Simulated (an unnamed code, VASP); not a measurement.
Two plane-wave programs on Na

```
CELL_PARAMETERS angstrom
4.68686 2.70596 6.48321
-4.68686 2.70596 6.48321
0.00000 -5.41192 6.48321
ATOMIC_POSITIONS crystal
Na 0.12810 0.49332 0.12810
Na 0.12810 0.12810 0.49332
Na 0.49332 0.12810 0.12810
Na 0.87190 0.50668 0.87190
Na 0.50668 0.87190 0.87190
Na 0.87190 0.87190 0.50668
Na 0.29577 0.68371 0.29577
Na 0.29577 0.29577 0.68371
Na 0.68371 0.29577 0.29577
Na 0.70423 0.31629 0.70423
Na 0.31629 0.70423 0.70423
Na 0.70423 0.70423 0.31629
```

Alike in both runs: functional PBEsol; k mesh 3 × 3 × 3; occupations gaussian, width 0.1 eV; no spin polarisation.

The unnamed code relaxed the structure, and its values are those at the end. VASP's run is a single point on that final structure, the one shown.

|  | VASP | unnamed code |
| --- | --- | --- |
| version | VASP 6.6.1 | unnamed code |
| potentials or method | VASP PAW PBE potentials, release 64 (Na_pv) | scalar-relativistic, plane waves, PAW |
| plane-wave cutoff (eV) | 520 | 420 |
| valence electrons in the cell | 84 | 108 |

|  | VASP | unnamed code | unnamed code less VASP |
| --- | --- | --- | --- |
| gap on the k mesh at the Fermi level (eV) | none | none | - |
| pressure (GPa) | 0.0 | 0.0 | +0.02 |
| rms of the force components (eV/Å) | 0.017 | 0.018 | +0.0005 |

VASP's potentials were made for PBE, not for PBEsol. A gap of «none» marks a metal or a gap that the smearing closes. With one functional, cell and mesh, what is left measures potentials, basis and numerics. VASP's potentials hold 84 valence electrons a cell and the unnamed code's 108, so a difference there can come from the potentials and not from the codes.
